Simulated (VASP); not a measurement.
# ZrB2 (Cmcm) in VASP: relaxation of cell and atoms with r2SCAN

Aim: the relaxation of cell and atoms of ZrB2 with r2SCAN.

All numbers are computed with VASP 6.6.1; they aren't measurements. Logs are shortened: lines on timing, memory, paths and dates and some standing lists are left out, and cuts for length are marked.

## (1) The cell of the first run

The structure is orthorhombic, space group Cmcm (No. 63). Conventional cell: a = 7.319 Å, b = 4.150 Å, c = 4.042 Å, α = 90.00°, β = 90.00°, γ = 90.00°. Zr (site symmetry m2m) has 10 B at 2.39 to 2.42 Å and 4 Zr at 2.72 to 3.08 Å within 3.2 Å. B (site symmetry m) has 9 B at 2.35 to 3.08 Å and 5 Zr at 2.39 to 2.42 Å within 3.1 Å.

## (2) Relaxation of cell and atoms, r2SCAN

Contents of POSCAR:

```
ZrB2
1.0
    3.6593290853     -2.0751441759      0.0000000000
    3.6593290853      2.0751441759      0.0000000000
    0.0000000000      0.0000000000      4.0415697796
Zr B
2 4
Direct
    0.7800000000      0.2200000000      0.7500000000
    0.2200000000      0.7800000000      0.2500000000
    0.8900000000      0.4500000000      0.2500000000
    0.5500000000      0.1100000000      0.2500000000
    0.4500000000      0.8900000000      0.7500000000
    0.1100000000      0.5500000000      0.7500000000
```

Contents of INCAR.step1:

```
ALGO = Normal
EDIFF = 1E-4
ENCUT = 600
GGA = PE
ISMEAR = 0
LASPH = T
LCHARG = F
LREAL = F
LWAVE = T
NELM = 100
PREC = Accurate
SIGMA = 0.1
```

Contents of INCAR.step2:

```
ALGO = Normal
EDIFF = 1E-7
EDIFFG = -0.04
ENCUT = 600
IBRION = 2
ISIF = 3
ISMEAR = 0
ISTART = 1
LASPH = T
LCHARG = F
LMIXTAU = T
LREAL = F
LWAVE = F
METAGGA = R2SCAN
NELM = 100
NSW = 90
PREC = Accurate
SIGMA = 0.1
```

Contents of KPOINTS:

```
k-points
0
Gamma
  6 6 4
```

Potentials or basis: VASP PAW PBE potentials, release 64 (Zr_sv, B).

Command:

```bash
$ cat potpaw_PBE.64/Zr_sv/POTCAR potpaw_PBE.64/B/POTCAR > POTCAR
$ cp INCAR.step1 INCAR
$ mpirun -np 1 vasp_std > vasp.out
$ cp INCAR.step2 INCAR
$ mpirun -np 1 vasp_std > vasp.out
```

OUTCAR:

```text
EDIFF = 1E-7
   EDIFFG = -0.04
   ENCUT = 600
   IBRION = 2
   ISIF = 3
   ISMEAR = 0
   ISTART = 1
   LASPH = T
   LREAL = F
   METAGGA = R2SCAN
   NELM = 100
   NSW = 90
   PREC = Accurate

 ion  position               nearest neighbor table
   1  0.780  0.220  0.750-   3 2.39   4 2.39   3 2.39   4 2.39   5 2.42   6 2.42   5 2.42   5 2.42
                             6 2.42   6 2.42   2 2.72   2 2.72   2 3.08   2 3.08
   2  0.220  0.780  0.250-   5 2.39   6 2.39   5 2.39   6 2.39   3 2.42   4 2.42   3 2.42   3 2.42
                             4 2.42   4 2.42   1 2.72   1 2.72   1 3.08   1 3.08
   3  0.890  0.450  0.250-   1 2.39   1 2.39   2 2.42   2 2.42   2 2.42
   4  0.550  0.110  0.250-   1 2.39   1 2.39   2 2.42   2 2.42   2 2.42
   5  0.450  0.890  0.750-   2 2.39   2 2.39   1 2.42   1 2.42   1 2.42
   6  0.110  0.550  0.750-   2 2.39   2 2.39   1 2.42   1 2.42   1 2.42

  LATTYP: Found a base centered orthorhombic cell.
 ALAT       =     4.1502883518
 B/A-ratio  =     1.7634095634
 C/A-ratio  =     0.9738045738

  Lattice vectors:

 A1 = (  -3.6593290853,  -2.0751441759,   0.0000000000)
 A2 = (   3.6593290853,  -2.0751441759,   0.0000000000)
 A3 = (   0.0000000000,   0.0000000000,   4.0415697796)

Analysis of symmetry for initial positions (statically):
=====================================================================
 Subroutine PRICEL returns:
 Original cell was already a primitive cell.

 Routine SETGRP: Setting up the symmetry group for a
 base centered orthorhombic supercell.

 Subroutine GETGRP returns: Found  8 space group operations
 (whereof  4 operations were pure point group operations)
 out of a pool of  8 trial point group operations.

The static configuration has the point symmetry C_2h.
 The point group associated with its full space group is D_2h.

Analysis of symmetry for dynamics (positions and initial velocities):
=====================================================================
 Subroutine PRICEL returns:
 Original cell was already a primitive cell.

 Routine SETGRP: Setting up the symmetry group for a
 base centered orthorhombic supercell.

 Subroutine GETGRP returns: Found  8 space group operations
 (whereof  4 operations were pure point group operations)
 out of a pool of  8 trial point group operations.

The dynamic configuration has the point symmetry C_2h.
 The point group associated with its full space group is D_2h.

 Subroutine INISYM returns: Found  8 space group operations
 (whereof  4 operations are pure point group operations),
 and found     1 'primitive' translations

----------------------------------------------------------------------------------------

                                     Primitive cell

  volume of cell :      61.3804

  direct lattice vectors                    reciprocal lattice vectors
     3.659329085 -2.075144176  0.000000000     0.136637069 -0.240947114  0.000000000
     3.659329085  2.075144176  0.000000000     0.136637069  0.240947114  0.000000000
     0.000000000  0.000000000  4.041569780     0.000000000  0.000000000  0.247428612

  length of vectors
     4.206769866  4.206769866  4.041569780     0.276993141  0.276993141  0.247428612

  position of ions in fractional coordinates (direct lattice)
     0.780000000  0.220000000  0.750000000
     0.220000000  0.780000000  0.250000000
     0.890000000  0.450000000  0.250000000
     0.550000000  0.110000000  0.250000000
     0.450000000  0.890000000  0.750000000
     0.110000000  0.550000000  0.750000000

  ion indices of the primitive-cell ions
   primitive index   ion index
                 1           1
                 2           2
                 3           3
                 4           4
                 5           5
                 6           6

----------------------------------------------------------------------------------------

 KPOINTS: k-points

Automatic generation of k-mesh.
 Grid dimensions read from file:
 generate k-points for:    6    6    4

 Generating k-lattice:

  Cartesian coordinates                     Fractional coordinates (reciprocal lattice)
     0.022772845 -0.040157852  0.000000000     0.166666667 -0.000000000  0.000000000
     0.022772845  0.040157852  0.000000000    -0.000000000  0.166666667  0.000000000
     0.000000000  0.000000000  0.061857153     0.000000000  0.000000000  0.250000000

  Length of vectors
     0.046165524  0.046165524  0.061857153

  Shift w.r.t. Gamma in fractional coordinates (k-lattice)
     0.000000000  0.000000000  0.000000000

 Subroutine IBZKPT returns following result:
 ===========================================

 Found     39 irreducible k-points:

 Following reciprocal coordinates:
            Coordinates               Weight
  0.000000  0.000000  0.000000      1.000000
  0.166667  0.000000  0.000000      4.000000
  0.333333  0.000000  0.000000      4.000000
  0.500000 -0.000000  0.000000      2.000000
  0.166667  0.166667  0.000000      2.000000
  0.333333  0.166667  0.000000      4.000000
[... 16 lines left out ...]
  0.333333  0.333333  0.250000      4.000000
  0.500000  0.333333  0.250000      8.000000
 [... further k-points ...]
   k-points           NKPTS =     39   k-points in BZ     NKDIM =     39   number of bands    NBANDS=     22
   number of dos      NEDOS =    301   number of ions     NIONS =      6
   total plane-waves  NPLWV =  41472
   dimension x,y,z NGX =    36 NGY =   36 NGZ =   32
   dimension x,y,z NGXF=    72 NGYF=   72 NGZF=   64
   ions per type =               2   4
   NGX,Y,Z   is equivalent  to a cutoff of  14.23, 14.23, 13.16 a.u.
   NGXF,Y,Z  is equivalent  to a cutoff of  28.45, 28.45, 26.33 a.u.
 SYSTEM =  unknown system
   PREC   = accura    normal or accurate (medium, high low for compatibility)
   ISTART =      1    job   : 0-new  1-cont  2-samecut
   ICHARG =      0    charge: 1-file 2-atom 10-const
   ISPIN  =      1    spin polarized calculation?
   LNONCOLLINEAR =      F non collinear calculations
   LSORBIT =      F    spin-orbit coupling
   LASPH  =      T    aspherical Exc in radial PAW
   ENCUT  =  600.0 eV  44.10 Ry    6.64 a.u.   8.40  8.40  8.07*2*pi/ulx,y,z
   NELM   =    100;   NELMIN=  2; NELMDL=  0     # of ELM steps
   EDIFF  = 0.1E-06   stopping-criterion for ELM
   LREAL  =      F    real-space projection
   EDIFFG = -.4E-01   stopping-criterion for IOM
   NSW    =     90    number of steps for IOM
   IBRION =      2    ionic relax: 0-MD 1-quasi-New 2-CG
   NFREE  =      1    steps in history (QN), initial steepest desc. (CG)
   ISIF   =      3    stress and relaxation
   ISYM   =      2    0-nonsym 1-usesym 2-fastsym
   POTIM  = 0.5000    time-step for ionic-motion
   TEBEG  =    0.0;   TEEND  =   0.0 temperature during run
   PSTRESS=    0.0 pullay stress
   NELECT =      36.0000    total number of electrons
   NUPDOWN=      -1.0000    fix difference up-down
   EMIN   =  10.00;   EMAX   =-10.00  energy-range for DOS
   EFERMI =   0.00;   METHOD = LEGACY
   ISMEAR =     0;   SIGMA  =   0.10  broadening in eV -4-tet -1-fermi 0-gaus
   EFERMI_NEDOS =   21; number of points for ismear=-14 and -15
   IALGO  =     38    algorithm
   IMIX   =      4    mixing-type and parameters
     AMIX     =   0.40;   BMIX     =  1.00
     AMIX_MAG =   1.60;   BMIX_MAG =  1.00
  volume/ion in A,a.u.               =      10.23        69.04
  Fermi-wavevector in a.u.,A,eV,Ry     =   1.370353  2.589591 25.549929  1.877867
  Thomas-Fermi vector in A             =   2.496147
   LORBIT       =      0    0 simple, 1 ext, 2 COOP (PROOUT), +10 PAW based schemes
   METAGGA = R2SCAN    functional components
   LHFCALC =     F    Hartree Fock is set to
   AEXX    =    0.0000 exact exchange contribution
   IVDW    =     0    specifies the selected vdW correction
   LEPSILON=     F    determine dielectric tensor
   LRPA    =     F    only Hartree local field effects (RPA)
 conjugate gradient relaxation of ions
 non-spin polarized calculation
 Gauss-broadening in eV      SIGMA  =   0.10
  energy-cutoff  :      600.00
  volume of cell :       61.38
 maximum number of plane-waves:      2064
 NGX is ok and might be reduce to    36
   NGX = 17   NGY = 17   NGZ = 17

--------------------------------------- Ionic step        1  -------------------------------------------

 number of electron      36.0000000 magnetization

 Free energy of the ion-electron system (eV)
  ---------------------------------------------------
  ext. energy  EPLUGINS =         0.00000000
  ---------------------------------------------------
  free energy    TOTEN  =       -67.41425047 eV

  energy without entropy =      -67.39583805  energy(sigma->0) =      -67.40504426

 E-fermi :  10.1382     XC(G=0): -13.5147

 val. band max:       10.1082545488   @ k =   0.3333   0.1667   0.2500
 cond. band min:      10.1637011154   @ k =   0.5000   0.5000   0.5000
 fundamental gap:      0.0554465666
 Fermi energy:        10.1382416777

 k-point     1 :       0.0000    0.0000    0.0000
  band No.  band energies     occupation
      1     -39.2096      2.00000
      2     -38.7867      2.00000
      3     -17.4383      2.00000
      4     -17.2688      2.00000
      5     -16.7630      2.00000
      6     -16.3754      2.00000
[... 574 lines left out ...]
      6     -16.4724      2.00000
[... 14 lines left out ...]
     21      11.4378      0.00000
     22      12.8502      0.00000

 [... further k-points ...]
[... 5 lines left out ...]
  --------------------------------------------------------------------------------------
  -------------------------------------------------------------------------------------
  Total       15.6472032     15.3473535      7.5724419      0.0000000      0.0000000      0.0000000
  in kB      408.4298590    400.6030563    197.6590543      0.0000000      0.0000000      0.0000000
  external PRESSURE =     335.5639899 kB  Pullay stress =       0.0000000 kB
[... 101 lines left out ...]
  FREE ENERGIE OF THE ION-ELECTRON SYSTEM (eV)
  ---------------------------------------------------
  free  energy   TOTEN  =       -69.5482073978 eV

  energy  without entropy=      -69.5302439830  energy(sigma->0) =      -69.53922569

[... ionic steps 4 to 17 ...]

--------------------------------------- Ionic step       18  -------------------------------------------

 number of electron      36.0000001 magnetization

------------------------ aborting loop because EDIFF is reached ----------------------------------------

  FORCE on cell =-STRESS in cart. coord.  units (eV):
  Direction    XX          YY          ZZ          XY          YZ          ZX
  --------------------------------------------------------------------------------------
  -------------------------------------------------------------------------------------
  Total        0.2355670      0.0141573      0.0666139      0.0000000      0.0000000      0.0000000
  in kB        5.1402737      0.3089252      1.4535717      0.0000000      0.0000000      0.0000000
  external PRESSURE =       2.3009235 kB  Pullay stress =       0.0000000 kB
[... 65 lines left out ...]
  energy  without entropy=      -75.5497642956  energy(sigma->0) =      -75.55438269

--------------------------------------- Ionic step       20  -------------------------------------------

 number of electron      36.0000001 magnetization

 Free energy of the ion-electron system (eV)
  ---------------------------------------------------
  ext. energy  EPLUGINS =         0.00000000
  ---------------------------------------------------
  free energy    TOTEN  =       -75.55913181 eV

  energy without entropy =      -75.54992032  energy(sigma->0) =      -75.55452607

 E-fermi :   7.7780     XC(G=0): -12.3206

 val. band max:        7.7271859702   @ k =  -0.1667   0.1667   0.0000
 cond. band min:       7.7866964812   @ k =   0.1667   0.0000   0.2500
 fundamental gap:      0.0595105110
 Fermi energy:         7.7780466842

 k-point     1 :       0.0000    0.0000    0.0000
  band No.  band energies     occupation
      1     -42.0197      2.00000
      2     -41.8443      2.00000
      3     -20.0885      2.00000
      4     -19.4720      2.00000
      5     -19.2988      2.00000
      6     -19.0978      2.00000
[... 574 lines left out ...]
      6     -19.2947      2.00000
[... 14 lines left out ...]
     21      10.4439      0.00000
     22      10.7537      0.00000

 [... further k-points ...]
[... 5 lines left out ...]
  --------------------------------------------------------------------------------------
  -------------------------------------------------------------------------------------
  Total       -0.0403860      0.0221816     -0.0726854      0.0000000      0.0000000      0.0000000
  in kB       -0.8803622      0.4835294     -1.5844479      0.0000000      0.0000000      0.0000000
  external PRESSURE =      -0.6604269 kB  Pullay stress =       0.0000000 kB
[... 21 lines left out ...]
  FREE ENERGIE OF THE ION-ELECTRON SYSTEM (eV)
  ---------------------------------------------------
  free  energy   TOTEN  =       -75.5591318120 eV

  energy  without entropy=      -75.5499203223  energy(sigma->0) =      -75.55452607

 reached required accuracy - stopping structural energy minimisation
```

Wall time 29 min (1 thread of Intel Xeon Platinum 8481C at 2.70GHz (Sapphire Rapids), shared host); peak memory 0.26 GiB.

Results:

- Free energy: -75.5591 eV
- Relaxed volume: 12.25 Å³/atom
- Relaxed cell: a = 5.104 Å, b = 5.104 Å, c = 3.214 Å, α = 90.00°, β = 90.00°, γ = 61.37°
- Space group after relaxing (to 0.05 Å): Fmmm (No. 69)
- Energy gained by relaxing: 1357.5 meV/atom
- Ionic steps: 20
- Pressure after relaxing: -0.1 GPa
- Largest force after relaxing: 0.022 eV/Å
- Band gap on the k mesh: zero (band 18 reaches 9.10 eV, above the bottom of band 19 at 7.29 eV)

Forces in eV/Å, atoms in the order of the input:
```
Zr   0.000  0.010  0.000
Zr   0.000 -0.010  0.000
B   -0.009 -0.020  0.000
B    0.009 -0.020  0.000
B   -0.009  0.020  0.000
B    0.009  0.020  0.000
```

The path:
| step | energy change (eV) | largest force (eV/Å) | pressure (GPa) | volume (Å³) |
| --- | --- | --- | --- | --- |
| 1 | 0.0000 | 2.3855 | 33.56 | 61.38 |
| 2 | -1.9832 | 1.3392 | -17.97 | 82.36 |
| 3 | -2.1340 | 1.5665 | -11.30 | 77.44 |
| 4 | -5.0214 | 1.2780 | -21.87 | 80.22 |
| 5 | -2.8011 | 3.5836 | 14.16 | 79.40 |
| 6 | -6.2936 | 0.9979 | -22.71 | 81.06 |
| 7 | -7.3491 | 1.0456 | 13.30 | 69.29 |
| 8 | -7.6980 | 0.8441 | -1.46 | 72.70 |
| 9 | -7.8952 | 0.7401 | 0.84 | 72.18 |
| 10 | -7.9324 | 0.7196 | 2.75 | 71.82 |
| 11 | -8.0209 | 0.5487 | 0.30 | 72.99 |
| 12 | -8.0752 | 0.4385 | -3.15 | 74.73 |
| 13 | -8.1211 | 0.3100 | 0.96 | 73.58 |
| 14 | -8.1211 | 0.3116 | 0.85 | 73.61 |
| 15 | -8.1399 | 0.1354 | 0.06 | 73.76 |
| 16 | -8.1419 | 0.1482 | -0.30 | 73.83 |
| 17 | -8.1439 | 0.0748 | -0.04 | 73.63 |
| 18 | -8.1446 | 0.0418 | 0.23 | 73.42 |
| 19 | -8.1448 | 0.0230 | -0.28 | 73.55 |
| 20 | -8.1449 | 0.0218 | -0.07 | 73.50 |

Final structure:
```
CELL_PARAMETERS angstrom
4.38982 -2.60474 0.00000
4.38982 2.60474 0.00000
0.00000 0.00000 3.21394
ATOMIC_POSITIONS crystal
Zr 0.74965 0.25035 0.75000
Zr 0.25035 0.74965 0.25000
B 0.96258 0.46420 0.25000
B 0.53580 0.03742 0.25000
B 0.46420 0.96258 0.75000
B 0.03742 0.53580 0.75000
```

Caveat: the k points lie up to 0.49 Å⁻¹ apart in the final cell; the volume moved by over 15 % at a fixed basis, so the end points are rough; the PAW data sets were made with another functional, which shifts forces and pressure a little.
